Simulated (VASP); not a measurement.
# HfO2 (Fm-3m) in VASP: notebook

HfO2 is run at these levels: LDA; tasks: relaxation of cell and atoms, single point.

Program: VASP 6.6.1. These are calculated values, not measurements. Logs are shortened: lines on timing, memory, paths and dates and some standing lists are left out, and cuts for length are marked.

**1. The cell of the first run**

The structure is cubic, space group Fm-3m (No. 225). The conventional cell has a = 5.030 Å, b = 5.030 Å, c = 5.030 Å, α = 90.00°, β = 90.00°, γ = 90.00°. Hf (site symmetry m-3m) has 8 O at 2.18 Å within 2.9 Å. O (site symmetry -43m) has 4 Hf at 2.18 Å and 6 O at 2.51 to 2.52 Å within 2.9 Å.

**2. Relaxation of cell and atoms, LDA**

INCAR

```
PREC = Accurate ; ENCUT = 600
EDIFF = 1E-7 ; ISMEAR = 0
SIGMA = 0.02 ; LREAL = False
LASPH = True ; NELM = 120
ALGO = Normal ; ISIF = 3
LWAVE = False ; LCHARG = False
IBRION = 2 ; NSW = 100
EDIFFG = -0.002 ; GGA_COMPAT = False
NELMIN = 4
```

KPOINTS

```
regular mesh
0
Gamma
  8 8 8
```

POSCAR

```
HfO2
1.0
    0.0000000000      2.5150000000      2.5150000000
    2.5150000000      0.0000000000      2.5150000000
    2.5150000000      2.5150000000      0.0000000000
Hf O
1 2
Direct
    0.0000000000      0.0000000000      0.0000000000
    0.2500000000      0.2500000000      0.2500000000
    0.7500000000      0.7500000000      0.7500000000
```

Potentials or basis: VASP PAW LDA potentials, release 64 (Hf_pv, O).

Run with:

```
$ cat potpaw_LDA.64/Hf_pv/POTCAR potpaw_LDA.64/O/POTCAR > POTCAR
$ mpirun -np 1 vasp_std > vasp.out
```

OUTCAR:

```text
PREC = Accurate
   ENCUT = 600
   EDIFF = 1E-7
   ISMEAR = 0
   LREAL = False
   LASPH = True
   NELM = 120
   ISIF = 3
   IBRION = 2
   NSW = 100
   EDIFFG = -0.002
   NELMIN = 4

 ion  position               nearest neighbor table
   1  0.000  0.000  0.000-   3 2.18   3 2.18   3 2.18   2 2.18   3 2.18   2 2.18   2 2.18   2 2.18

   2  0.250  0.250  0.250-   1 2.18   1 2.18   1 2.18   1 2.18
   3  0.750  0.750  0.750-   1 2.18   1 2.18   1 2.18   1 2.18

  LATTYP: Found a face centered cubic cell.
 ALAT       =     5.0300000000

  Lattice vectors:

 A1 = (   0.0000000000,   2.5150000000,   2.5150000000)
 A2 = (   2.5150000000,   0.0000000000,   2.5150000000)
 A3 = (   2.5150000000,   2.5150000000,   0.0000000000)

Analysis of symmetry for initial positions (statically):
=====================================================================
 Subroutine PRICEL returns:
 Original cell was already a primitive cell.

 Routine SETGRP: Setting up the symmetry group for a
 face centered cubic supercell.

 Subroutine GETGRP returns: Found 48 space group operations
 (whereof 48 operations were pure point group operations)
 out of a pool of 48 trial point group operations.

The static configuration has the point symmetry O_h .

Analysis of symmetry for dynamics (positions and initial velocities):
=====================================================================
 Subroutine PRICEL returns:
 Original cell was already a primitive cell.

 Routine SETGRP: Setting up the symmetry group for a
 face centered cubic supercell.

 Subroutine GETGRP returns: Found 48 space group operations
 (whereof 48 operations were pure point group operations)
 out of a pool of 48 trial point group operations.

The dynamic configuration has the point symmetry O_h .

 Subroutine INISYM returns: Found 48 space group operations
 (whereof 48 operations are pure point group operations),
 and found     1 'primitive' translations

----------------------------------------------------------------------------------------

                                     Primitive cell

  volume of cell :      31.8159

  direct lattice vectors                    reciprocal lattice vectors
     0.000000000  2.515000000  2.515000000    -0.198807157  0.198807157  0.198807157
     2.515000000  0.000000000  2.515000000     0.198807157 -0.198807157  0.198807157
     2.515000000  2.515000000  0.000000000     0.198807157  0.198807157 -0.198807157

  length of vectors
     3.556747109  3.556747109  3.556747109     0.344344097  0.344344097  0.344344097

  position of ions in fractional coordinates (direct lattice)
     0.000000000  0.000000000  0.000000000
     0.250000000  0.250000000  0.250000000
     0.750000000  0.750000000  0.750000000

  ion indices of the primitive-cell ions
   primitive index   ion index
                 1           1
                 2           2
                 3           3

----------------------------------------------------------------------------------------

 KPOINTS: regular mesh

Automatic generation of k-mesh.
 Grid dimensions read from file:
 generate k-points for:    8    8    8

 Generating k-lattice:

  Cartesian coordinates                     Fractional coordinates (reciprocal lattice)
    -0.024850895  0.024850895  0.024850895     0.125000000  0.000000000  0.000000000
     0.024850895 -0.024850895  0.024850895     0.000000000  0.125000000  0.000000000
     0.024850895  0.024850895 -0.024850895     0.000000000  0.000000000  0.125000000

  Length of vectors
     0.043043012  0.043043012  0.043043012

  Shift w.r.t. Gamma in fractional coordinates (k-lattice)
     0.000000000  0.000000000  0.000000000

 Subroutine IBZKPT returns following result:
 ===========================================

 Found     29 irreducible k-points:

 Following reciprocal coordinates:
            Coordinates               Weight
  0.000000  0.000000  0.000000      1.000000
  0.125000  0.000000  0.000000      8.000000
  0.250000  0.000000  0.000000      8.000000
  0.375000  0.000000  0.000000      8.000000
  0.500000  0.000000  0.000000      4.000000
  0.125000  0.125000  0.000000      6.000000
[... 16 lines left out ...]
  0.500000  0.250000  0.125000     48.000000
 -0.375000  0.250000  0.125000     24.000000
 [... further k-points ...]
   k-points           NKPTS =     29   k-points in BZ     NKDIM =     29   number of bands    NBANDS=     15
   number of dos      NEDOS =    301   number of ions     NIONS =      3
   total plane-waves  NPLWV =  21952
   dimension x,y,z NGX =    28 NGY =   28 NGZ =   28
   dimension x,y,z NGXF=    56 NGYF=   56 NGZF=   56
   ions per type =               1   2
   NGX,Y,Z   is equivalent  to a cutoff of  13.09, 13.09, 13.09 a.u.
   NGXF,Y,Z  is equivalent  to a cutoff of  26.17, 26.17, 26.17 a.u.
 SYSTEM =  unknown system
   PREC   = accura    normal or accurate (medium, high low for compatibility)
   ISTART =      0    job   : 0-new  1-cont  2-samecut
   ICHARG =      2    charge: 1-file 2-atom 10-const
   ISPIN  =      1    spin polarized calculation?
   LNONCOLLINEAR =      F non collinear calculations
   LSORBIT =      F    spin-orbit coupling
   LASPH  =      T    aspherical Exc in radial PAW
   ENCUT  =  600.0 eV  44.10 Ry    6.64 a.u.   7.10  7.10  7.10*2*pi/ulx,y,z
   NELM   =    120;   NELMIN=  4; NELMDL= -5     # of ELM steps
   EDIFF  = 0.1E-06   stopping-criterion for ELM
   LREAL  =      F    real-space projection
   EDIFFG = -.2E-02   stopping-criterion for IOM
   NSW    =    100    number of steps for IOM
   IBRION =      2    ionic relax: 0-MD 1-quasi-New 2-CG
   NFREE  =      1    steps in history (QN), initial steepest desc. (CG)
   ISIF   =      3    stress and relaxation
   ISYM   =      2    0-nonsym 1-usesym 2-fastsym
   POTIM  = 0.5000    time-step for ionic-motion
   TEBEG  =    0.0;   TEEND  =   0.0 temperature during run
   PSTRESS=    0.0 pullay stress
   NELECT =      22.0000    total number of electrons
   NUPDOWN=      -1.0000    fix difference up-down
   EMIN   =  10.00;   EMAX   =-10.00  energy-range for DOS
   EFERMI =   0.00;   METHOD = LEGACY
   ISMEAR =     0;   SIGMA  =   0.02  broadening in eV -4-tet -1-fermi 0-gaus
   EFERMI_NEDOS =   21; number of points for ismear=-14 and -15
   IALGO  =     38    algorithm
   IMIX   =      4    mixing-type and parameters
     AMIX     =   0.40;   BMIX     =  1.00
     AMIX_MAG =   1.60;   BMIX_MAG =  1.00
  volume/ion in A,a.u.               =      10.61        71.57
  Fermi-wavevector in a.u.,A,eV,Ry     =   1.447664  2.735688 28.514147  2.095731
  Thomas-Fermi vector in A             =   2.565593
   LORBIT       =      0    0 simple, 1 ext, 2 COOP (PROOUT), +10 PAW based schemes
   GGA     = CA    functional components
   LHFCALC =     F    Hartree Fock is set to
   AEXX    =    0.0000 exact exchange contribution
   IVDW    =     0    specifies the selected vdW correction
   LEPSILON=     F    determine dielectric tensor
   LRPA    =     F    only Hartree local field effects (RPA)
 conjugate gradient relaxation of ions
 non-spin polarized calculation
 Gauss-broadening in eV      SIGMA  =   0.02
  energy-cutoff  :      600.00
  volume of cell :       31.82
 maximum number of plane-waves:      1072
   NGX = 15   NGY = 15   NGZ = 15

--------------------------------------- Ionic step        1  -------------------------------------------

 number of electron      21.9999995 magnetization

 Free energy of the ion-electron system (eV)
  ---------------------------------------------------
  ext. energy  EPLUGINS =         0.00000000
  ---------------------------------------------------
  free energy    TOTEN  =       -33.05588291 eV

  energy without entropy =      -33.05588291  energy(sigma->0) =      -33.05588291

------------------------ aborting loop because EDIFF is reached ----------------------------------------

  FORCE on cell =-STRESS in cart. coord.  units (eV):
  Direction    XX          YY          ZZ          XY          YZ          ZX
  --------------------------------------------------------------------------------------
  -------------------------------------------------------------------------------------
  Total       -1.6096807     -1.6096807     -1.6096807      0.0000000      0.0000000      0.0000000
  in kB      -81.0599558    -81.0599558    -81.0599558      0.0000000      0.0000000      0.0000000
  external PRESSURE =     -81.0599558 kB  Pullay stress =       0.0000000 kB
[... 170 lines left out ...]
  energy  without entropy=      -33.0802205403  energy(sigma->0) =      -33.08022054

--------------------------------------- Ionic step        6  -------------------------------------------

 number of electron      22.0000004 magnetization

 Free energy of the ion-electron system (eV)
  ---------------------------------------------------
  ext. energy  EPLUGINS =         0.00000000
  ---------------------------------------------------
  free energy    TOTEN  =       -33.08022145 eV

  energy without entropy =      -33.08022145  energy(sigma->0) =      -33.08022145

 E-fermi :   4.6198     XC(G=0): -12.5950

 val. band max:        4.5320575669   @ k =   0.5000   0.5000   0.0000
 cond. band min:       8.2688243428   @ k =   0.5000   0.5000   0.0000
 fundamental gap:      3.7367667759
 Fermi energy:         4.6198315975

 k-point     1 :       0.0000    0.0000    0.0000
  band No.  band energies     occupation
      1     -24.7244      2.00000
      2     -24.7244      2.00000
      3     -24.7244      2.00000
      4     -14.2860      2.00000
      5     -10.8444      2.00000
      6      -1.2160      2.00000
      7      -1.2160      2.00000
      8      -1.2160      2.00000
      9       3.8931      2.00000
     10       3.8931      2.00000
     11       3.8931      2.00000
     12       8.3373      0.00000
     13       8.3373      0.00000
     14      10.6550      0.00000
     15      15.5889      0.00000
[... 397 lines left out ...]
 k-point    24 :      -0.3750    0.2500    0.1250
  band No.  band energies     occupation
      1     -25.2191      2.00000
      2     -24.9557      2.00000
      3     -24.8270      2.00000
      4     -12.4836      2.00000
      5     -11.7865      2.00000
      6      -0.6400      2.00000
      7      -0.1958      2.00000
      8       0.7612      2.00000
      9       2.2069      2.00000
     10       3.0920      2.00000
     11       3.2366      2.00000
     12       9.1463      0.00000
     13       9.6029      0.00000
     14      11.9784      0.00000
     15      13.0281      0.00000

 [... further k-points ...]

------------------------ aborting loop because EDIFF is reached ----------------------------------------

  FORCE on cell =-STRESS in cart. coord.  units (eV):
  Direction    XX          YY          ZZ          XY          YZ          ZX
  --------------------------------------------------------------------------------------
  -------------------------------------------------------------------------------------
  Total       -0.0000760     -0.0000760     -0.0000760      0.0000000     -0.0000000      0.0000000
  in kB       -0.0039441     -0.0039441     -0.0039441      0.0000000     -0.0000000      0.0000000
  external PRESSURE =      -0.0039441 kB  Pullay stress =       0.0000000 kB
[... 18 lines left out ...]
  FREE ENERGIE OF THE ION-ELECTRON SYSTEM (eV)
  ---------------------------------------------------
  free  energy   TOTEN  =       -33.0802214485 eV

  energy  without entropy=      -33.0802214485  energy(sigma->0) =      -33.08022145

 reached required accuracy - stopping structural energy minimisation
```

It took 88 s on 1 thread of Intel Xeon (Emerald Rapids), shared host; peak memory 0.16 GiB.

Results:

- Free energy: -33.0802 eV
- Relaxed volume: 10.29 Å³/atom
- Relaxed cell: a = 3.521 Å, b = 3.521 Å, c = 3.521 Å, α = 60.00°, β = 60.00°, γ = 60.00°
- Space group after relaxing (to 0.1 Å): Fm-3m (No. 225)
- Energy gained by relaxing: 8.1 meV/atom
- Ionic steps: 6
- Pressure after relaxing: 0.0 GPa
- Band gap on the k mesh: 3.74 eV

The path:
```
step  energy change (eV)  largest force (eV/Å)  pressure (GPa)  volume (Å³)
   1              0.0000                0.0000           -8.11        31.82
   2              0.0446                0.0000           15.68        29.41
   3             -0.0243                0.0000           -0.12        30.89
   4             -0.0243                0.0000            0.04        30.87
   5             -0.0243                0.0000           -0.05        30.88
   6             -0.0243                0.0000            0.00        30.88
```

Final structure:
```
Hf O
1.0
     0.00000    2.49006    2.49006
     2.49006    0.00000    2.49006
     2.49006    2.49006    0.00000
Hf O
1 2
Direct
  0.00000 0.00000 0.00000
  0.25000 0.25000 0.25000
  0.75000 0.75000 0.75000
```

Levels at points of the mesh, in eV from the valence-band top:
```tsv
k point	band 7	band 8	band 9	band 10	band 11	band 12	band 13	band 14	band 15
(0.00, 0.00, 0.00)	-5.75	-5.75	-0.64	-0.64	-0.64	3.81	3.81	6.12	11.06
(0.50, 0.00, 0.00)	-4.66	-3.14	-2.88	-1.90	-1.90	4.62	4.62	7.46	8.97
(0.50, 0.50, 0.00)	-3.60	-3.60	-1.64	-1.64	0.00	3.74	5.61	7.10	8.56
```

Caveat: spin-orbit coupling is left out, which moves the levels of the heavy elements. A k mesh can miss the band edges.

**3. Single point, LDA**

This run uses another cell than the first one, of 10.43 Å³/atom.

INCAR

```
SYSTEM = HfO2
PREC = Accurate
ENCUT = 600
EDIFF = 1E-6
ISMEAR = 0
SIGMA = 0.02
LREAL = .False.
LASPH = .True.
NELM = 120
ALGO = Normal
ISIF = 2
LWAVE = .False.
LCHARG = .True.
LELF = .True.
LVHAR = .True.
NBANDS = 18
GGA_COMPAT = .False.
```

KPOINTS

```
Automatic mesh
0
Gamma
  8 8 8
  0 0 0
```

POSCAR

```
HfO2
1.0
    0.0000000000      2.5008846565      2.5008846565
    2.5008846565      0.0000000000      2.5008846565
    2.5008846565      2.5008846565      0.0000000000
Hf O
1 2
Direct
    0.0000000000      0.0000000000      0.0000000000
    0.2500000000      0.2500000000      0.2500000000
    0.7500000000      0.7500000000      0.7500000000
```

Potentials or basis: VASP PAW LDA potentials, release 64 (Hf_pv, O).

Run with:

```
$ cat potpaw_LDA.64/Hf_pv/POTCAR potpaw_LDA.64/O/POTCAR > POTCAR
$ mpirun -np 1 vasp_std > vasp.out
```

Run time: 19 s. Hardware: 1 thread of Intel Xeon 8481C, shared host; peak memory 0.15 GiB.

It converged, with:

```
Free energy            : -33.0738 eV
Pressure               : -3.6 GPa
Band gap on the k mesh : 3.70 eV
```

Levels at points of the mesh, in eV from the valence-band top:
| k point | band 8 | band 9 | band 10 | band 11 | band 12 | band 13 | band 14 | band 15 |
| --- | --- | --- | --- | --- | --- | --- | --- | --- |
| (0.00, 0.00, 0.00) | -5.66 | -0.63 | -0.63 | -0.63 | 3.78 | 3.78 | 6.02 | 10.89 |
| (0.50, 0.00, 0.00) | -3.13 | -2.85 | -1.88 | -1.88 | 4.57 | 4.57 | 7.33 | 8.93 |
| (0.50, 0.50, 0.00) | -3.57 | -1.62 | -1.62 | 0.00 | 3.70 | 5.54 | 6.97 | 8.45 |

Caveat: the cell stands under tension; spin-orbit coupling is left out, which moves the levels of the heavy elements. A k mesh can miss the band edges.
